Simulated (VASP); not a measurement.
The system is Sr3Mg.

```
CELL_PARAMETERS angstrom
0.00000 4.44593 4.44593
4.44593 0.00000 4.44593
4.44593 4.44593 0.00000
ATOMIC_POSITIONS crystal
Sr 0.50000 0.50000 0.50000
Sr 0.75000 0.75000 0.75000
Sr 0.25000 0.25000 0.25000
Mg 0.00000 0.00000 0.00000
```

```yaml
Program: VASP 6.6.1
Task: relaxation of cell and atoms
Functional: PBEsol
Potentials_or_basis: VASP PAW PBE potentials, release 64 (Sr_sv, Mg)
Cutoff: 600 eV
k_mesh: 5 × 5 × 5
Occupations: fermi-dirac, width 0.1 eV
Spin: no spin polarisation
```

At the start: pressure -0.6 GPa; volume 43.94 Å³/atom.

Problem. Where does the relaxation end?

Solution. Over 3 steps the energy falls by 3.0 meV/atom and the volume is 42.27 Å³/atom (-3.8 %); space group Fm-3m (No. 225, to 0.1 Å) before and after.

Step by step:
```tsv
step	energy change (eV)	largest force (eV/Å)	pressure (GPa)	volume (Å³)
1	0.0000	0.0000	-0.55	175.76
2	-0.0096	0.0000	-0.25	171.94
3	-0.0120	0.0000	-0.01	169.08
```

Final structure:
```cif
data_structure
_symmetry_space_group_name_H-M 'P 1'
_symmetry_Int_Tables_number 1
_cell_length_a 6.2068
_cell_length_b 6.2068
_cell_length_c 6.2068
_cell_angle_alpha 60.000
_cell_angle_beta 60.000
_cell_angle_gamma 60.000
_cell_volume 169.08
loop_
_atom_site_label
_atom_site_type_symbol
_atom_site_fract_x
_atom_site_fract_y
_atom_site_fract_z
_atom_site_occupancy
Sr1 Sr 0.50000 0.50000 0.50000 1
Sr2 Sr 0.75000 0.75000 0.75000 1
Sr3 Sr 0.25000 0.25000 0.25000 1
Mg1 Mg 0.00000 0.00000 0.00000 1
```

Caveat: the PAW data sets were made with another functional, which shifts forces and pressure a little.

Timing: the PBEsol cell relaxation behind this (4 atoms in its input) took 2.9 min on one MPI rank of Intel Xeon 8481C. Launch command: `mpirun -np 1 vasp_std > vasp.out`. The host was shared with other jobs.
